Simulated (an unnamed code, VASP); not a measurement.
**Zn6H2O7: VASP beside the unnamed code**

INCAR

```
ALGO = Normal
DIPOL = 0.5 0.5 0.457
EDIFF = 1E-6
ENCUT = 520
GGA = PE
GGA_COMPAT = False
IDIPOL = 3
ISIF = 2
ISMEAR = 0
IVDW = 12
LASPH = True
LCHARG = False
LDIPOL = True
LREAL = False
LWAVE = False
NBANDS = 137
NELM = 120
NELMDL = -8
PREC = Accurate
SIGMA = 0.05
```

Contents of KPOINTS:

```
k-points
0
Gamma
  3 3 1
```

POSCAR

```
Zn6H2O7
1.0
    6.5094894540      0.0000000000      0.0000000000
    0.0000000000      5.2564237872      0.0000000000
    0.0000000000      0.0000000000     26.7881105972
Zn O H
12 14 4
Direct
    0.5000000000      0.9983827816      0.2986399497
    0.0000000000      0.9983827816      0.2986399497
    0.7500000000      0.4983827816      0.3337138631
    0.2500000000      0.4983827816      0.3337138631
    0.7500000000      0.9983827816      0.4038616900
    0.2500000000      0.9983827816      0.4038616900
    0.0000000000      0.4983827816      0.4389356034
    0.5000000000      0.4983827816      0.4389356034
   -0.0006737423      0.9921703593      0.5078219646
    0.5030546072      0.9925966852      0.5085641267
    0.2480662282      0.5142494649      0.5485269325
    0.7518363499      0.5085773772      0.5493453238
    0.5000000000      0.6195172184      0.2986399497
    0.0000000000      0.6195172184      0.2986399497
    0.7500000000      0.1195172184      0.3337138631
    0.2500000000      0.1195172184      0.3337138631
    0.7500000000      0.6195172184      0.4038616900
    0.2500000000      0.6195172184      0.4038616900
    0.0000000000      0.1195172184      0.4389356034
    0.5000000000      0.1195172184      0.4389356034
   -0.0015531265      0.6166098265      0.5082636052
    0.4997497375      0.6155323891      0.5100111037
    0.2509829283      0.1295514841      0.5441640146
    0.7511614511      0.1268723644      0.5449615228
    0.2179509740      0.7503417626      0.6038888273
    0.7899099958      0.7568315670      0.6019431130
    0.0696210093      0.7502656167      0.6124354593
    0.6939848159      0.7431260160      0.6308717646
    0.2423227307      0.0048494183      0.5745033569
    0.7609416188     -0.0104463248      0.5754745628
```

Input for the unnamed code:

```yaml
crystal:
  lattice:
    - [6.509489454, 0.0, 0.0]
    - [0.0, 5.2564237872, 0.0]
    - [0.0, 0.0, 26.7881105972]
  atoms:
    - { symbol: Zn, position: [0.5, 0.9983827816, 0.2986399497] }
    - { symbol: Zn, position: [0.0, 0.9983827816, 0.2986399497] }
    - { symbol: O, position: [0.5, 0.6195172184, 0.2986399497] }
    - { symbol: O, position: [0.0, 0.6195172184, 0.2986399497] }
    - { symbol: Zn, position: [0.75, 0.4983827816, 0.3337138631] }
    - { symbol: Zn, position: [0.25, 0.4983827816, 0.3337138631] }
    - { symbol: O, position: [0.75, 0.1195172184, 0.3337138631] }
    - { symbol: O, position: [0.25, 0.1195172184, 0.3337138631] }
    - { symbol: Zn, position: [0.75, 0.9983827816, 0.40386169] }
    - { symbol: Zn, position: [0.25, 0.9983827816, 0.40386169] }
    - { symbol: O, position: [0.75, 0.6195172184, 0.40386169] }
    - { symbol: O, position: [0.25, 0.6195172184, 0.40386169] }
    - { symbol: Zn, position: [0.0, 0.4983827816, 0.4389356034] }
    - { symbol: Zn, position: [0.5, 0.4983827816, 0.4389356034] }
    - { symbol: O, position: [0.0, 0.1195172184, 0.4389356034] }
    - { symbol: O, position: [0.5, 0.1195172184, 0.4389356034] }
    - { symbol: Zn, position: [-0.0006737423, 0.9921703593, 0.5078219646] }
    - { symbol: Zn, position: [0.5030546072, 0.9925966852, 0.5085641267] }
    - { symbol: O, position: [-0.0015531265, 0.6166098265, 0.5082636052] }
    - { symbol: O, position: [0.4997497375, 0.6155323891, 0.5100111037] }
    - { symbol: Zn, position: [0.2480662282, 0.5142494649, 0.5485269325] }
    - { symbol: Zn, position: [0.7518363499, 0.5085773772, 0.5493453238] }
    - { symbol: O, position: [0.2509829283, 0.1295514841, 0.5441640146] }
    - { symbol: O, position: [0.7511614511, 0.1268723644, 0.5449615228] }
    - { symbol: O, position: [0.217950974, 0.7503417626, 0.6038888273] }
    - { symbol: O, position: [0.7899099958, 0.756831567, 0.601943113] }
    - { symbol: H, position: [0.0696210093, 0.7502656167, 0.6124354593] }
    - { symbol: H, position: [0.6939848159, 0.743126016, 0.6308717646] }
    - { symbol: H, position: [0.2423227307, 0.0048494183, 0.5745033569] }
    - { symbol: H, position: [0.7609416188, -0.0104463248, 0.5754745628] }
basis:
  ecutwfc: 420
kpoints:
  mp_grid: { grid: [3, 3, 1] }
hamiltonian:
  xc: pbe
  dispersion: d3bj
scf:
  occupations: { method: gaussian, width: 0.05 }
output:
  forces: true
  eigenvalues: true
  write_density: true
  volumetric_format: npy
efield:
  axis: 3
  dipole_correction: true
  ramp_width: 0.04
```

Alike in both runs: task single point; functional PBE; dispersion D3(BJ); k mesh 3 × 3 × 1; occupations gaussian, width 0.05 eV; no spin polarisation.

|  | VASP | unnamed code |
| --- | --- | --- |
| version | VASP 6.6.1 | unnamed code |
| potentials or method | VASP PAW PBE potentials, release 64 (Zn, O, H) | scalar-relativistic, plane waves, PAW |
| plane-wave cutoff (eV) | 520 | 420 |
| valence electrons in the cell | 232 | 232 |

The unnamed code gave:

```
gap on the k mesh at the Fermi level (eV) : 0.73
least direct gap on the mesh (eV)         : 0.73
rms of the force components (eV/Å)        : 0.426
```

Task: Which values does VASP return?

Result: gap on the k mesh at the Fermi level (eV): 0.70; least direct gap on the mesh (eV): 0.70; rms of the force components (eV/Å): 0.415.

Run times:

|  | VASP | unnamed code |
| --- | --- | --- |
| wall time | not given | 15 s |
| run on | 1 core | 8 threads |
| processor | Intel Xeon 6975P-C (Granite Rapids) | Intel Xeon Platinum 8375C (Ice Lake) |
| launch command | `mpirun -np 1 vasp_std > vasp.out` | `dft run input.yaml --threads 8 --pin off --max-ram 20480MiB --backend cpu --events-out ev --progress --plain --runs-dir out` |

Each time is that of a single run on a shared host, so it is rough. A run may also have computed things that aren't shown. The unnamed code was a development build.
